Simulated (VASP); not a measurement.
# Ru (P6_3/mmc) in VASP: further runs, part 2 of 2

VASP 6.6.1. The steps go on from the part before.

### Step 4. Single point, LDA

Contents of INCAR:

```
SYSTEM = Ru
PREC = Accurate
ENCUT = 500
EDIFF = 1E-6
ISMEAR = 1
SIGMA = 0.1
LREAL = .FALSE.
LASPH = .TRUE.
NELM = 120
ALGO = Normal
ISIF = 2
LWAVE = .FALSE.
LCHARG = .FALSE.
GGA = CA
NBANDS = 126
GGA_COMPAT = .FALSE.
```

Contents of KPOINTS:

```
Automatic mesh
0
G
  4 4 2
  0 0 0
```

Contents of POSCAR:

```
Ru
1.0
    5.4453429808      0.0000000581      0.0000000000
   -2.7226715407      4.7158053247      0.0000000000
    0.0000000000      0.0000000000      8.5740128137
Ru
16
Direct
    0.1666666666      0.3333333334      0.1250000000
    0.3333333334      0.1666666666      0.3750000000
    0.1666666666      0.3333333334      0.6250000000
    0.3333333334      0.1666666666      0.8750000000
    0.1666666666      0.8333333333      0.1250000000
    0.3333333334      0.6666666666      0.3750000000
    0.1666666666      0.8333333333      0.6250000000
    0.3333333334      0.6666666666      0.8750000000
    0.6666666666      0.3333333334      0.1250000000
    0.8333333333      0.1666666666      0.3750000000
    0.6666666666      0.3333333334      0.6250000000
    0.8333333333      0.1666666666      0.8750000000
    0.6666666666      0.8333333333      0.1250000000
    0.8333333333      0.6666666666      0.3750000000
    0.6666666666      0.8333333333      0.6250000000
    0.8333333333      0.6666666666      0.8750000000
```

Potentials or basis: VASP PAW LDA potentials, release 64 (Ru_pv).

Run with:

```bash
> cat potpaw_LDA.64/Ru_pv/POTCAR > POTCAR
> mpirun -np 1 vasp_std > vasp.out
```

OUTCAR:

```text
SYSTEM = Ru
   PREC = Accurate
   ENCUT = 500
   EDIFF = 1E-6
   ISMEAR = 1
   LREAL = .FALSE.
   LASPH = .TRUE.
   NELM = 120
   ISIF = 2
   GGA = CA

 ion  position               nearest neighbor table
   1  0.167  0.333  0.125-   6 2.66   8 2.66  10 2.66  12 2.66   2 2.66   4 2.66   5 2.72  13 2.72
                             9 2.72   9 2.72  13 2.72   5 2.72
   2  0.333  0.167  0.375-   9 2.66  11 2.66   5 2.66   7 2.66   1 2.66   3 2.66  10 2.72  14 2.72
                             6 2.72   6 2.72  14 2.72  10 2.72
   3  0.167  0.333  0.625-   6 2.66   8 2.66  10 2.66  12 2.66   2 2.66   4 2.66   7 2.72  15 2.72
                            11 2.72  11 2.72  15 2.72   7 2.72
   4  0.333  0.167  0.875-   9 2.66  11 2.66   5 2.66   7 2.66   1 2.66   3 2.66  12 2.72  16 2.72
                             8 2.72   8 2.72  16 2.72  12 2.72
   5  0.167  0.833  0.125-  14 2.66  16 2.66   2 2.66   4 2.66   6 2.66   8 2.66   1 2.72   9 2.72
                            13 2.72  13 2.72   9 2.72   1 2.72
   6  0.333  0.667  0.375-  13 2.66  15 2.66   1 2.66   3 2.66   5 2.66   7 2.66  14 2.72  10 2.72
                             2 2.72   2 2.72  10 2.72  14 2.72
   7  0.167  0.833  0.625-  14 2.66  16 2.66   2 2.66   4 2.66   6 2.66   8 2.66   3 2.72  11 2.72
                            15 2.72  15 2.72  11 2.72   3 2.72
   8  0.333  0.667  0.875-  13 2.66  15 2.66   1 2.66   3 2.66   5 2.66   7 2.66  16 2.72  12 2.72
                             4 2.72   4 2.72  12 2.72  16 2.72
   9  0.667  0.333  0.125-   2 2.66   4 2.66  14 2.66  16 2.66  10 2.66  12 2.66  13 2.72   5 2.72
[... 22 lines left out ...]
 A1 = (   5.4453429808,   0.0000000581,   0.0000000000)
 A2 = (  -2.7226715407,   4.7158053247,   0.0000000000)
 A3 = (   0.0000000000,   0.0000000000,   8.5740128137)

Analysis of symmetry for initial positions (statically):
=====================================================================
 Subroutine PRICEL returns following result:

  LATTYP: Found a hexagonal cell.
 ALAT       =     2.7226714909
 C/A-ratio  =     1.5745588188

  Lattice vectors:

 A1 = (   2.7226714909,   0.0000000291,   0.0000000000)
 A2 = (  -1.3613357703,   2.3579026623,   0.0000000000)
 A3 = (   0.0000000000,   0.0000000000,   4.2870064068)

   8 primitive cells build up your supercell.

 Routine SETGRP: Setting up the symmetry group for a
 hexagonal supercell.

 Subroutine GETGRP returns: Found 24 space group operations
 (whereof 12 operations were pure point group operations)
 out of a pool of 24 trial point group operations.

The static configuration has the point symmetry D_3d.
 The point group associated with its full space group is D_6h.

Analysis of symmetry for dynamics (positions and initial velocities):
=====================================================================
 Subroutine PRICEL returns following result:

  LATTYP: Found a hexagonal cell.
 ALAT       =     2.7226714909
 C/A-ratio  =     1.5745588188

  Lattice vectors:

 A1 = (   2.7226714909,   0.0000000291,   0.0000000000)
 A2 = (  -1.3613357703,   2.3579026623,   0.0000000000)
 A3 = (   0.0000000000,   0.0000000000,   4.2870064068)

   8 primitive cells build up your supercell.

 Routine SETGRP: Setting up the symmetry group for a
 hexagonal supercell.

 Subroutine GETGRP returns: Found 24 space group operations
 (whereof 12 operations were pure point group operations)
 out of a pool of 24 trial point group operations.

The dynamic configuration has the point symmetry D_3d.
[... 65 lines left out ...]
   k-points           NKPTS =      8   k-points in BZ     NKDIM =      8   number of bands    NBANDS=    126
   number of dos      NEDOS =    301   number of ions     NIONS =     16
   total plane-waves  NPLWV = 102400
   dimension x,y,z NGX =    40 NGY =   40 NGZ =   64
   dimension x,y,z NGXF=    80 NGYF=   80 NGZF=  128
   ions per type =              16
   NGX,Y,Z   is equivalent  to a cutoff of  12.21, 12.21, 12.41 a.u.
   NGXF,Y,Z  is equivalent  to a cutoff of  24.42, 24.42, 24.82 a.u.
 SYSTEM =  Ru
   PREC   = accura    normal or accurate (medium, high low for compatibility)
   ISTART =      0    job   : 0-new  1-cont  2-samecut
   ICHARG =      2    charge: 1-file 2-atom 10-const
   ISPIN  =      1    spin polarized calculation?
   LNONCOLLINEAR =      F non collinear calculations
   LSORBIT =      F    spin-orbit coupling
   LASPH  =      T    aspherical Exc in radial PAW
   ENCUT  =  500.0 eV  36.75 Ry    6.06 a.u.   9.93  9.93 15.63*2*pi/ulx,y,z
   NELM   =    120;   NELMIN=  2; NELMDL= -5     # of ELM steps
   EDIFF  = 0.1E-05   stopping-criterion for ELM
   LREAL  =      F    real-space projection
   EDIFFG = 0.1E-04   stopping-criterion for IOM
   NSW    =      0    number of steps for IOM
   IBRION =     -1    ionic relax: 0-MD 1-quasi-New 2-CG
   NFREE  =      0    steps in history (QN), initial steepest desc. (CG)
   ISIF   =      2    stress and relaxation
   ISYM   =      2    0-nonsym 1-usesym 2-fastsym
   POTIM  = 0.5000    time-step for ionic-motion
   TEBEG  =    0.0;   TEEND  =   0.0 temperature during run
   PSTRESS=    0.0 pullay stress
   NELECT =     224.0000    total number of electrons
   NUPDOWN=      -1.0000    fix difference up-down
   EMIN   =  10.00;   EMAX   =-10.00  energy-range for DOS
   EFERMI =   0.00;   METHOD = LEGACY
   ISMEAR =     1;   SIGMA  =   0.10  broadening in eV -4-tet -1-fermi 0-gaus
   EFERMI_NEDOS =   21; number of points for ismear=-14 and -15
   IALGO  =     38    algorithm
   IMIX   =      4    mixing-type and parameters
     AMIX     =   0.40;   BMIX     =  1.00
     AMIX_MAG =   1.60;   BMIX_MAG =  1.00
  volume/ion in A,a.u.               =      13.76        92.86
  Fermi-wavevector in a.u.,A,eV,Ry     =   1.646528  3.111487 36.886130  2.711054
  Thomas-Fermi vector in A             =   2.736141
   LORBIT       =      0    0 simple, 1 ext, 2 COOP (PROOUT), +10 PAW based schemes
   GGA     = CA    functional components
   LHFCALC =     F    Hartree Fock is set to
   AEXX    =    0.0000 exact exchange contribution
   IVDW    =     0    specifies the selected vdW correction
   LEPSILON=     F    determine dielectric tensor
   LRPA    =     F    only Hartree local field effects (RPA)
 non-spin polarized calculation
 Methfessel and Paxton  Order N= 1 SIGMA  =   0.10
  energy-cutoff  :      500.00
  volume of cell :      220.17
 maximum number of plane-waves:      5600
 NGX is ok and might be reduce to    40

 number of electron     224.0000092 magnetization

 Free energy of the ion-electron system (eV)
  ---------------------------------------------------
  ext. energy  EPLUGINS =         0.00000000
  ---------------------------------------------------
  free energy    TOTEN  =      -170.83520190 eV

  energy without entropy =     -170.83127864  energy(sigma->0) =     -170.83389415

 E-fermi :  12.3953     XC(G=0): -14.3020

 val. band max:       12.3696611202   @ k =   0.5000   0.0000   0.5000
 cond. band min:      12.4508228176   @ k =   0.5000   0.0000   0.5000
 fundamental gap:      0.0811616974
 Fermi energy:        12.3952639021

 k-point     1 :       0.0000    0.0000    0.0000
  band No.  band energies     occupation
      1     -31.0101      2.00000
      2     -30.8863      2.00000
      3     -30.8863      2.00000
      4     -30.8863      2.00000
      5     -30.8863      2.00000
      6     -30.8863      2.00000
[... 1005 lines left out ...]
    123      13.3199     -0.00000
    124      13.3200     -0.00000
 [bands above 124 left out]

------------------------ aborting loop because EDIFF is reached ----------------------------------------

  FORCE on cell =-STRESS in cart. coord.  units (eV):
  Direction    XX          YY          ZZ          XY          YZ          ZX
  --------------------------------------------------------------------------------------
  -------------------------------------------------------------------------------------
  Total      -21.8059934    -21.8059934    -20.7527837     -0.0000000      0.0000000     -0.0000000
  in kB     -158.6796446   -158.6796446   -151.0155619     -0.0000000      0.0000000     -0.0000000
  external PRESSURE =    -156.1249504 kB  Pullay stress =       0.0000000 kB

 VOLUME and BASIS-vectors are now :
 -----------------------------------------------------------------------------
  energy-cutoff  :      500.00
  volume of cell :      220.17
      direct lattice vectors                 reciprocal lattice vectors
     5.445342981  0.000000058  0.000000000     0.183643160  0.106026431  0.000000000
    -2.722671541  4.715805325  0.000000000    -0.000000002  0.212052857  0.000000000
     0.000000000  0.000000000  8.574012814     0.000000000  0.000000000  0.116631503

 POSITION                                       TOTAL-FORCE (eV/Angst)
 -----------------------------------------------------------------------------------
     -0.00000      1.57194      1.07175         0.000000     -0.000000     -0.000000
      1.36134      0.78597      3.21525        -0.000000     -0.000000     -0.000000
     -0.00000      1.57194      5.35876         0.000000     -0.000000     -0.000000
      1.36134      0.78597      7.50226        -0.000000     -0.000000     -0.000000
     -1.36134      3.92984      1.07175        -0.000000     -0.000000     -0.000000
     -0.00000      3.14387      3.21525         0.000000      0.000000      0.000000
[... 8 lines left out ...]
      1.36134      3.92984      5.35876        -0.000000      0.000000      0.000000
      2.72267      3.14387      7.50226         0.000000      0.000000     -0.000000
 -----------------------------------------------------------------------------------
    total drift:                                0.000000      0.000002      0.000000

  FREE ENERGIE OF THE ION-ELECTRON SYSTEM (eV)
  ---------------------------------------------------
  free  energy   TOTEN  =      -170.8352019023 eV

  energy  without entropy=     -170.8312786389  energy(sigma->0) =     -170.83389415
```

Run time: 6.3 min. Hardware: 1 thread of Oxide Virtual Turin-like, shared host; peak memory 0.29 GiB.

Results:

* Free energy: -170.8352 eV
* Pressure: -15.6 GPa
* Band gap on the k mesh: zero (bands 112 and 113 overlap by 1.15 eV)

Stress tensor (GPa, compression positive):
```
-15.87   0.00   0.00
  0.00 -15.87   0.00
  0.00   0.00 -15.10
```

Levels at points of the mesh, in eV from the Fermi level:
```tsv
k point	band 109	band 110	band 111	band 112	band 113	band 114	band 115	band 116
(0.00, 0.00, 0.00)	0.47	0.47	0.57	0.57	0.57	0.57	1.19	1.19
(0.50, 0.00, 0.00)	-0.83	-0.83	-0.57	-0.57	-0.30	-0.30	0.14	0.14
(0.00, 0.00, 0.50)	0.80	0.80	0.80	0.80	0.80	0.80	0.80	0.80
(0.50, 0.00, 0.50)	-0.35	-0.35	-0.35	-0.35	-0.03	-0.03	-0.03	-0.03
```

Caveat: the k points lie up to 0.37 Å⁻¹ apart, too coarse for converged energies and pressures of a metal.

### Step 5. Single point, r2SCAN

POSCAR is that of step 4.

Contents of INCAR.step1:

```
SYSTEM = Ru
  ALGO = Normal
  EDIFF = 1E-5
  ENCUT = 550
  GGA = PE
  GGA_COMPAT = .FALSE.
  ISMEAR = 1
  LASPH = .TRUE.
  LCHARG = .FALSE.
  LREAL = .FALSE.
  LWAVE = .TRUE.
  NBANDS = 126
  NELM = 120
  PREC = Accurate
  SIGMA = 0.1
```

Contents of INCAR.step2:

```
SYSTEM = Ru
  ALGO = Normal
  EDIFF = 1E-6
  ENCUT = 550
  GGA_COMPAT = .FALSE.
  ISIF = 2
  ISMEAR = 1
  ISTART = 1
  LASPH = .TRUE.
  LCHARG = .FALSE.
  LMIXTAU = .TRUE.
  LREAL = .FALSE.
  LWAVE = .FALSE.
  METAGGA = R2SCAN
  NBANDS = 126
  NELM = 120
  PREC = Accurate
  SIGMA = 0.1
```

Contents of KPOINTS:

```
k-points
0
G
  4 4 2
  0 0 0
```

Potentials or basis: VASP PAW PBE potentials, release 64 (Ru_pv).

Run with:

```bash
> cat potpaw_PBE.64/Ru_pv/POTCAR > POTCAR
> cp INCAR.step1 INCAR
> mpirun -np 1 vasp_std > vasp.out
> cp INCAR.step2 INCAR
> mpirun -np 1 vasp_std > vasp.out
```

Run time: 28 min. Hardware: 1 thread of Oxide Virtual Turin-like, shared host; peak memory 0.42 GiB.

Results (log left out):

| Quantity | Value |
| --- | --- |
| Free energy | -407.0163 eV |
| Pressure | -5.1 GPa |
| Band gap on the k mesh | zero (bands 112 and 113 overlap by 1.18 eV) |

Stress tensor (GPa, compression positive):
```
-5.44  0.00  0.00
 0.00 -5.44  0.00
 0.00  0.00 -4.29
```

Levels at points of the mesh, in eV from the Fermi level:
```tsv
k point	band 108	band 109	band 110	band 111	band 112	band 113	band 114	band 115	band 116	band 117
(0.00, 0.00, 0.00)	0.48	0.48	0.48	0.58	0.58	0.58	0.58	1.23	1.23	1.43
(0.50, 0.00, 0.00)	-1.39	-0.86	-0.86	-0.58	-0.58	-0.32	-0.32	0.15	0.15	0.57
(0.00, 0.00, 0.50)	0.81	0.81	0.81	0.82	0.82	0.82	0.82	0.82	0.82	1.21
(0.50, 0.00, 0.50)	-0.82	-0.37	-0.37	-0.37	-0.37	-0.03	-0.03	-0.03	-0.03	0.06
```

Caveat: the k points lie up to 0.37 Å⁻¹ apart, too coarse for converged energies and pressures of a metal; the PAW data sets were made with another functional, which shifts forces and pressure a little.

### Step 6. Summary

```tsv
level	potentials or basis	cell	k mesh	cutoff (eV)	gap on the mesh (eV)	pressure (GPa)
PBE	VASP PAW PBE potentials, release 64 (Ru_pv)	a = 5.445, b = 5.445, c = 8.574 Å, angles 90.0, 90.0, 120.0°, 16 atoms, atomic positions A	7 × 7 × 4	520	none	0.1
PBE	VASP PAW PBE potentials, release 64 (Ru_pv)	a = 2.723, b = 2.723, c = 4.287 Å, angles 90.0, 90.0, 120.0°, 2 atoms, atomic positions B	16 × 16 × 9	500	none	0.0
LDA	VASP PAW LDA potentials, release 64 (Ru_pv)	a = 5.445, b = 5.445, c = 8.574 Å, angles 90.0, 90.0, 120.0°, 16 atoms, atomic positions A	4 × 4 × 2	500	none	-15.6
r2SCAN	VASP PAW PBE potentials, release 64 (Ru_pv)	a = 5.445, b = 5.445, c = 8.574 Å, angles 90.0, 90.0, 120.0°, 16 atoms, atomic positions A	4 × 4 × 2	550	none	-5.1
```

Alike in all rows: task single point; no spin polarisation; smearing methfessel-paxton 0.1 eV.

Caveats: some runs use coarse meshes; the PAW data sets were made with another functional, which shifts forces and pressure a little (at least some runs).

Absolute energies hang on the potentials; compare differences alone.

The gap in the log of VASP goes by the Fermi energy; the results here count the filled bands.